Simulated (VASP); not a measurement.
# LiH17O9 in VASP: notebook, part 2 of 2

VASP 6.6.1. Earlier steps stand in the parts before.

## Step 3: Single point, PBE+D3(BJ)

INCAR reads:

```
SYSTEM = LiH17O9
PREC = Accurate
ENCUT = 650
EDIFF = 1E-6
ISMEAR = -1
SIGMA = 0.05
LREAL = .FALSE.
LASPH = .TRUE.
NELM = 120
ALGO = Normal
ISIF = 2
LWAVE = .FALSE.
LCHARG = .TRUE.
GGA = PE
IVDW = 12
LELF = .TRUE.
LVHAR = .TRUE.
NBANDS = 56
GGA_COMPAT = .FALSE.
```

KPOINTS reads:

```
Automatic mesh
0
G
  1 1 1
  0 0 0
```

POSCAR reads:

```
LiH17O9
1.0
    6.3462950000      0.0000000000      0.0000000000
    0.0000000000      6.3462950000      0.0000000000
    0.0000000000      0.0000000000      6.3462950000
O H Li
9 17 1
Direct
    0.5485090120      0.8172169746      0.5361238329
    0.6800660858      0.3037520317      0.4849443652
    0.5229350353      0.9278484533      0.9951475625
    0.3341792337      0.4992046541      0.1486851777
   -0.0453492944      0.3898022389      0.7846152755
    1.0245663021      0.0748468201      0.1517578367
    0.8329584427      0.6725971610      1.1136576538
    0.0996644499      0.8964758178      0.5189799718
    0.4493803077      0.2579772923      0.7828031946
    0.4025655914      0.8398758646      0.5678588846
    0.6053925952      0.8291136797      0.6682008952
    0.5785580406      0.2874117891      0.6476534734
    0.7424174262      0.1588485880      0.4430301459
    0.4649011746      1.0576092035      0.9104997483
    0.4345370015      0.8438309281      1.0739494461
    0.1906151542      0.4703374173      0.1787499636
    0.3643070484      0.4178816144      0.0273703003
    0.1123017446      0.3870604817      0.7822044201
   -0.1066764151      0.3761722391      0.6462983520
    0.9002260374      0.1398138599      0.0880198604
    1.0191300593     -0.0725620224      0.1012086580
    0.7299849755      0.7838274143      1.0415683481
    0.8661746736      0.5706479135      1.0013559092
    0.0810236524      0.9211043609      0.3689554299
   -0.0045065664      0.8100789516      0.5627377864
    0.3297672106      0.1958150385      0.7117381086
    0.6273581672      0.5303094168      0.2975909566
```

Potentials or basis: VASP PAW PBE potentials, release 64 (O, H, Li_sv).

Run with:

```sh
> cat potpaw_PBE.64/O/POTCAR potpaw_PBE.64/H/POTCAR potpaw_PBE.64/Li_sv/POTCAR > POTCAR
> mpirun -np 1 vasp_gam > vasp.out
```

OUTCAR:

```text
SYSTEM = LiH17O9
   PREC = Accurate
   ENCUT = 650
   EDIFF = 1E-6
   ISMEAR = -1
   LREAL = .FALSE.
   LASPH = .TRUE.
   NELM = 120
   ISIF = 2
   GGA = PE
   IVDW = 12
 IVDW          = 12

 ion  position               nearest neighbor table
   1  0.549  0.817  0.536-  11 0.92  10 0.96
   2  0.680  0.304  0.485-  13 1.04  12 1.22  27 1.90
   3  0.523  0.928  0.995-  15 0.92  14 1.05
   4  0.334  0.499  0.149-  17 0.95  16 0.95  27 2.10
   5  0.955  0.390  0.785-  19 0.96  18 1.00
   6  0.025  0.075  0.152-  20 0.98  21 0.99
   7  0.833  0.673  0.114-  23 0.99  22 1.07  27 1.97
   8  0.100  0.896  0.519-  25 0.90  24 0.97
   9  0.449  0.258  0.783-  26 0.97  12 1.20
  10  0.403  0.840  0.568-   1 0.96
  11  0.605  0.829  0.668-   1 0.92
  12  0.579  0.287  0.648-   9 1.20   2 1.22
  13  0.742  0.159  0.443-   2 1.04
  14  0.465  0.058  0.910-   3 1.05
  15  0.435  0.844  0.074-   3 0.92
  16  0.191  0.470  0.179-   4 0.95
  17  0.364  0.418  0.027-   4 0.95
  18  0.112  0.387  0.782-   5 1.00
  19  0.893  0.376  0.646-   5 0.96
  20  0.900  0.140  0.088-   6 0.98
  21  0.019  0.927  0.101-   6 0.99
  22  0.730  0.784  0.042-   7 1.07
  23  0.866  0.571  0.001-   7 0.99
  24  0.081  0.921  0.369-   8 0.97
  25  0.995  0.810  0.563-   8 0.90
  26  0.330  0.196  0.712-   9 0.97
  27  0.627  0.530  0.298-   2 1.90   7 1.97   4 2.10

  LATTYP: Found a simple cubic cell.
 ALAT       =     6.3462950000

  Lattice vectors:

 A1 = (   6.3462950000,   0.0000000000,   0.0000000000)
 A2 = (   0.0000000000,   6.3462950000,   0.0000000000)
 A3 = (   0.0000000000,   0.0000000000,   6.3462950000)

Analysis of symmetry for initial positions (statically):
=====================================================================
 Subroutine PRICEL returns:
 Original cell was already a primitive cell.

 Routine SETGRP: Setting up the symmetry group for a
[... 167 lines left out ...]
  volume/ion in A,a.u.               =       9.47        63.88
  Fermi-wavevector in a.u.,A,eV,Ry     =   1.083008  2.046589 15.958370  1.172907
  Thomas-Fermi vector in A             =   2.219064
   LORBIT       =      0    0 simple, 1 ext, 2 COOP (PROOUT), +10 PAW based schemes
   GGA     = PE    functional components
   LHFCALC =     F    Hartree Fock is set to
   AEXX    =    0.0000 exact exchange contribution
   IVDW    =    12    specifies the selected vdW correction
   LEPSILON=     F    determine dielectric tensor
   LRPA    =     F    only Hartree local field effects (RPA)
 non-spin polarized calculation
  energy-cutoff  :      650.00
  volume of cell :      255.60
 maximum number of plane-waves:      4886
 NGX is ok and might be reduce to    54

 number of electron      74.0000006 magnetization

 Free energy of the ion-electron system (eV)
  ---------------------------------------------------
  ext. energy  EPLUGINS =         0.00000000
  ---------------------------------------------------
  free energy    TOTEN  =      -130.40668714 eV

  energy without entropy =     -130.40668714  energy(sigma->0) =     -130.40668714

 E-fermi :  -1.4342     XC(G=0):  -7.1488

 val. band max:       -2.6394556494   @ k =   0.0000   0.0000   0.0000
 cond. band min:       1.3315558616   @ k =   0.0000   0.0000   0.0000
 fundamental gap:      3.9710115110
 Fermi energy:        -1.4342379228

 k-point     1 :       0.0000    0.0000    0.0000
  band No.  band energies     occupation
      1     -45.4971      2.00000
      2     -22.4250      2.00000
      3     -22.2891      2.00000
      4     -22.0041      2.00000
      5     -21.8938      2.00000
      6     -21.6657      2.00000
[... 41 lines left out ...]
     48       7.3300      0.00000
     49       7.6876      0.00000
 [bands above 49 left out]

------------------------ aborting loop because EDIFF is reached ----------------------------------------

 Edisp (eV)   -1.10215

 E8    (eV) :    -0.2463

  FORCE on cell =-STRESS in cart. coord.  units (eV):
  Direction    XX          YY          ZZ          XY          YZ          ZX
  --------------------------------------------------------------------------------------
  -------------------------------------------------------------------------------------
  Total       3.13976    -2.05886     6.84126     3.99921    -0.99292    -0.05390
  in kB      19.68098   -12.90557    42.88308    25.06828    -6.22393    -0.33784
  external pressure =       16.55 kB  Pullay stress =        0.00 kB

 VOLUME and BASIS-vectors are now :
 -----------------------------------------------------------------------------
  energy-cutoff  :      650.00
  volume of cell :      255.60
      direct lattice vectors                 reciprocal lattice vectors
     6.346295000  0.000000000  0.000000000     0.157572253  0.000000000  0.000000000
     0.000000000  6.346295000  0.000000000     0.000000000  0.157572253  0.000000000
     0.000000000  0.000000000  6.346295000     0.000000000  0.000000000  0.157572253

 POSITION                                       TOTAL-FORCE (eV/Angst)
 -----------------------------------------------------------------------------------
      3.48100      5.18630      3.40240        -0.416751     -0.806036     -3.060353
      4.31590      1.92770      3.07760         1.659385     -1.601864     -0.774594
      3.31870      5.88840      6.31550         2.515537      1.417780     -1.772419
      2.12080      3.16810      0.94360         0.879075      1.547157      1.263097
      6.05849      2.47380      4.97940         1.909244      0.641007      2.132735
      0.15591      0.47500      0.96310         0.077328     -0.186756     -0.472759
[... 19 lines left out ...]
      2.09280      1.24270      4.51690        -0.195697     -0.039903     -0.582693
      3.98140      3.36550      1.88860        -0.410616     -0.004789      0.605178
 -----------------------------------------------------------------------------------
    total drift:                               -0.001059      0.000449      0.000781

  FREE ENERGIE OF THE ION-ELECTRON SYSTEM (eV)
  ---------------------------------------------------
  free  energy   TOTEN  =      -131.5088362642 eV

  energy  without entropy=     -131.5088362642  energy(sigma->0) =     -131.50883626
```

OSZICAR:

```text
N       E                     dE             d eps       ncg     rms          rms(c)
DAV:   1     0.665116048738E+03    0.66512E+03   -0.47221E+04   112   0.151E+03
DAV:   2    -0.777530994601E+02   -0.74287E+03   -0.70405E+03   136   0.335E+02
DAV:   3    -0.141964597115E+03   -0.64211E+02   -0.63766E+02   136   0.104E+02
DAV:   4    -0.145209513067E+03   -0.32449E+01   -0.32359E+01   200   0.156E+01
DAV:   5    -0.145312136528E+03   -0.10262E+00   -0.10260E+00   152   0.230E+00    0.229E+01
DAV:   6    -0.130863086876E+03    0.14449E+02   -0.45497E+01   128   0.279E+01    0.840E+00
DAV:   7    -0.130594172388E+03    0.26891E+00   -0.17410E+00   152   0.516E+00    0.540E+00
DAV:   8    -0.130411842332E+03    0.18233E+00   -0.53147E-01   128   0.386E+00    0.937E-01
DAV:   9    -0.130400659421E+03    0.11183E-01   -0.71548E-02   144   0.125E+00    0.347E-01
DAV:  10    -0.130404865485E+03   -0.42061E-02   -0.92864E-03   128   0.430E-01    0.170E-01
DAV:  11    -0.130406516153E+03   -0.16507E-02   -0.19811E-03   144   0.283E-01    0.483E-02
DAV:  12    -0.130406661712E+03   -0.14556E-03   -0.76091E-04   144   0.155E-01    0.316E-02
DAV:  13    -0.130406682393E+03   -0.20681E-04   -0.95028E-05   136   0.486E-02    0.134E-02
DAV:  14    -0.130406685956E+03   -0.35628E-05   -0.16856E-05   128   0.246E-02    0.471E-03
DAV:  15    -0.130406687021E+03   -0.10652E-05   -0.27227E-06   128   0.105E-02    0.294E-03
DAV:  16    -0.130406687141E+03   -0.12051E-06   -0.10201E-06    96   0.608E-03
   1 F= -.13150884E+03 E0= -.13150884E+03  d E =-.854702E-10
```

It took 39 s on 1 thread of Intel Xeon 8481C, shared host; peak memory 0.37 GiB.

Results:

```
Free energy                : -131.5088 eV
Pressure                   : 1.7 GPa
Largest force              : 4.262 eV/Å
Dispersion energy per atom : -0.041 eV
```

Forces in eV/Å, atoms in the order of the input:
```
O   -0.417 -0.806 -3.060
O    1.659 -1.602 -0.775
O    2.516  1.418 -1.772
O    0.879  1.547  1.263
O    1.909  0.641  2.133
O    0.077 -0.187 -0.473
O   -1.078  0.963 -0.715
O    3.569  2.273 -0.511
O   -0.567  0.028  0.997
H   -1.250  0.066 -0.387
H    1.591  0.169  3.132
H   -0.251 -0.449 -0.740
H   -1.201  2.216  0.733
H    0.471 -0.151  0.588
H   -2.339 -1.299  1.310
H   -0.994 -0.218  0.560
H    0.609 -1.274 -1.932
H   -1.259  0.040 -0.340
H   -0.732 -0.382 -1.387
H    0.154 -0.106 -0.032
H   -0.266  0.368 -0.181
H    0.736 -0.941  0.738
H    0.143 -0.096 -0.500
H   -0.314  0.480  0.105
H   -3.039 -2.654  1.225
H   -0.196 -0.040 -0.583
Li  -0.411 -0.005  0.605
```

Caveat: the k points lie up to 0.99 Å⁻¹ apart, too coarse for converged energies, forces and pressures.

## Step 4: Single point, PBE+D3(BJ)

INCAR reads:

```
SYSTEM = LiH17O9
  PREC = Accurate
  ENCUT = 650
  EDIFF = 1E-6
  ISMEAR = -1
  SIGMA = 0.05
  LREAL = .False.
  LASPH = .True.
  NELM = 120
  ALGO = Normal
  ISIF = 2
  LWAVE = .False.
  LCHARG = .False.
  GGA = PE
  IVDW = 12
  NBANDS = 56
  GGA_COMPAT = .False.
```

KPOINTS reads:

```
Automatic mesh
0
Gamma
  1 1 1
  0 0 0
```

POSCAR reads:

```
LiH17O9
1.0
    6.3462950000      0.0000000000      0.0000000000
    0.0000000000      6.3462950000      0.0000000000
    0.0000000000      0.0000000000      6.3462950000
O H Li
9 17 1
Direct
    0.5177036365      0.7111550913      0.5099825961
    0.7632957497      0.2801949799      0.5699861100
    0.4758051745      0.8261355641      0.9503655282
    0.3242364246      0.4262959727      0.1817280791
    0.0330271442      0.5937164913      0.7492875765
    0.9289829735      0.0490207278      0.0922112823
    0.7833546975      0.6573126525      1.1445103009
    0.1608339984      1.0844280009      0.4522953944
    0.4565971169      0.2041033390      0.8387413444
    0.3835938922      0.7925254026      0.4878594519
    0.5146624921      0.7146531953      0.6735110801
    0.6651124790      0.2410540323      0.7114544786
    0.7300164899      0.1496936401      0.4763724346
    0.4549268510      0.9967232850      0.9030938524
    0.3383706556      0.7788008594      1.0199021634
    0.2531398241      0.3183747368      0.2702679280
    0.3997135336      0.3569011526      0.0626034560
    0.0670312363      0.7145901664      0.6496703982
   -0.0439469013      0.4948241454      0.6532945601
    1.0310740361     -0.0185620114      0.0016072370
    0.8703660955     -0.0814648547      0.1620630620
    0.6611731727      0.7353739465      1.0741227756
    0.8762277833      0.6357410111      1.0267880708
    0.0328695719      1.1186999659      0.3664500311
    0.1002474672      1.1080480816      0.5810161677
    0.3590598924      0.2449618242      0.7272904900
    0.6369228030      0.5060275326      0.3574211410
```

Run with:

```sh
> cat potpaw_PBE.64/O/POTCAR potpaw_PBE.64/H/POTCAR potpaw_PBE.64/Li_sv/POTCAR > POTCAR
> mpirun -np 1 vasp_gam > vasp.out
```

Wall time 43 s (1 thread of Intel Xeon 8481C, shared host); peak memory 0.36 GiB.

Results (log left out):

| Quantity | Value |
| --- | --- |
| Free energy | -131.5401 eV |
| Pressure | -2.4 GPa |
| Largest force | 3.887 eV/Å |
| Dispersion energy per atom | -0.041 eV |

Forces in eV/Å, atoms in the order of the input:
```
O   -1.618  1.338  2.579
O   -1.214 -2.199 -0.472
O   -2.095  0.226  0.413
O    0.340  0.190  0.942
O   -0.037  1.063 -1.727
O   -0.476 -0.458  0.723
O   -0.407  0.305  0.701
O    0.408 -0.446 -3.003
O    0.776 -0.102 -0.140
H    1.138 -0.556 -0.441
H    0.291 -0.022 -1.396
H   -0.192  0.413 -1.046
H    0.446  1.925  1.478
H    0.224 -0.259 -0.021
H    1.852  0.271 -0.864
H    0.633  0.370 -0.698
H   -0.587 -0.538 -0.295
H   -0.349 -1.278  1.125
H    0.247  0.197  0.703
H    0.403  0.284 -0.239
H    0.082  0.514 -0.465
H   -0.441 -0.096 -0.141
H    0.730 -0.690 -0.722
H    1.012 -0.538 -0.639
H   -1.067  0.697  3.672
H    0.084 -0.051  0.229
Li  -0.182 -0.561 -0.256
```

Stress tensor (GPa, compression positive):
```
-2.19 -0.67  0.24
-0.67 -3.01  1.58
 0.24  1.58 -2.01
```

Levels at points of the mesh, in eV from the Fermi level:
```tsv
k point	band 33	band 34	band 35	band 36	band 37	band 38	band 39	band 40	band 41	band 42
(0.00, 0.00, 0.00)	-2.41	-2.26	-1.97	-1.48	-1.33	2.18	5.21	5.49	5.86	6.21
```

Caveat: the k points lie up to 0.99 Å⁻¹ apart, too coarse for converged energies, forces and pressures; the atoms stand as in a frame of molecular dynamics.

## Step 5: Summary

| cell | pressure (GPa) | largest force (eV/Å) |
| --- | --- | --- |
| as given, atomic positions A | 1.2 | 3.42 |
| as given, atomic positions B | 1.7 | 4.26 |
| as given, atomic positions C | -2.4 | 3.89 |

Alike in all rows: task single point; level PBE+D3(BJ); potentials or basis VASP PAW PBE potentials, release 64 (O, H, Li_sv); no spin polarisation; k mesh 1 × 1 × 1; cutoff (eV) 650; smearing fermi-dirac 0.05 eV.

Caveats: all runs use coarse meshes; the atoms stand as in a frame of molecular dynamics (at least some runs).

Absolute energies hang on the potentials; compare differences alone.
